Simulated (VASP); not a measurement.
A run of VASP 6.6.1:

The input INCAR:

```
SYSTEM = LiGe4N3
PREC = Accurate ; ENCUT = 750
EDIFF = 1E-7 ; ISMEAR = 0
SIGMA = 0.15 ; LREAL = .False.
LASPH = .True. ; NELM = 120
ALGO = Normal ; ISIF = 3
LWAVE = .False. ; LCHARG = .False.
GGA = PE ; IBRION = 2
NSW = 36 ; EDIFFG = -0.08
GGA_COMPAT = .False. ; NELMIN = 4
```

KPOINTS

```
regular mesh
0
Gamma
  4 4 1
  0 0 0
```

Contents of POSCAR:

```
LiGe4N3
1.0
    3.2000000000      0.0000000000      0.0000000000
   -1.6000000000      2.7712812900      0.0000000000
    0.0000000000      0.0000000000     12.8000000000
Li Ge N
1 4 3
Direct
    0.0000000000      0.0000000000      0.0000000000
    0.6666666700      0.3333333300      0.1700000000
    0.3333333300      0.6666666700      0.8300000000
    0.6666666700      0.3333333300      0.6000000000
    0.3333333300      0.6666666700      0.4000000000
    0.3333333300      0.6666666700      0.0900000000
    0.6666666700      0.3333333300      0.9100000000
    0.0000000000      0.0000000000      0.5000000000
```

Potentials or basis: VASP PAW PBE potentials, release 64 (Li_sv, Ge_d, N).

Command:

```sh
$ cat potpaw_PBE.64/Li_sv/POTCAR potpaw_PBE.64/Ge_d/POTCAR potpaw_PBE.64/N/POTCAR > POTCAR
$ mpirun -np 1 vasp_std > vasp.out
```

Hardware: 1 thread of Intel Xeon 8481C, with other jobs on the host.

Problem. How long does it take, and how much memory?

Solution. It took 13 min on 1 thread of Intel Xeon 8481C, on a shared host, peak memory 0.34 GiB. Counts: scf iterations 139, k points 4, ion steps 14.
